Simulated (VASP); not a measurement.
Set up this calculation in VASP 6.6.1, as the native input.

* Task: single point
* Functional: PBEsol
* Potentials or basis: VASP PAW PBE potentials, release 64 (Pt, Se)
* Cutoff: 520 eV
* k mesh: 12 × 12 × 10
* Occupations: gaussian, width 0.15 eV
* Spin: no spin polarisation
* Dipole correction: no
* Further INCAR settings: ALGO = Fast; EDIFF = 1e-06; NBANDS = 18

The structure of PtSe2 lies in POSCAR:

```
PtSe2
1.0
    3.7607249071      0.0000000000      0.0000000000
   -1.8803624535      3.2568833062      0.0000000000
    0.0000000000      0.0000000000      4.8633103101
Pt Se
1 2
Direct
    0.0530307350      0.0265153675     -0.0207357169
    0.3333333333      0.6666666667      0.2606754608
    0.6666666667      0.3333333333      0.7393245392
```

This cell differs from its parent crystal: all Pt atoms moved -0.200 Å, as atom 1 towards its neighbour atom 2 (Se) at 2.514 Å.

One way to write it, as run:

INCAR

```
SYSTEM = PtSe2
ALGO = Fast
EDIFF = 1E-6
ENCUT = 520
GGA = PS
ISIF = 2
ISMEAR = 0
LASPH = .TRUE.
LCHARG = .FALSE.
LREAL = .FALSE.
LWAVE = .FALSE.
NBANDS = 18
NELM = 60
PREC = Accurate
SIGMA = 0.15
```

KPOINTS

```
k-points
0
G
  12 12 10
  0 0 0
```

Potentials or basis: VASP PAW PBE potentials, release 64 (Pt, Se).

Run with:

```bash
$ cat potpaw_PBE.64/Pt/POTCAR potpaw_PBE.64/Se/POTCAR > POTCAR
$ mpirun -np 1 vasp_std > vasp.out
```

It gave:

```
Pressure               : 2.5 GPa
Largest force          : 3.202 eV/Å
Band gap on the k mesh : zero (bands 11 and 12 overlap by 0.56 eV)
```

Caveat: the cell differs from its parent crystal (all Pt atoms moved -0.200 Å, as atom 1 towards its neighbour atom 2 (Se) at 2.514 Å); the PAW data sets were made with another functional, which shifts forces and pressure a little; spin-orbit coupling is left out, which moves the levels of the heavy elements.

Run time: 6.1 min on 1 thread of Oxide Virtual Turin-like Processor, with other jobs on the host, peak memory 0.48 GiB.
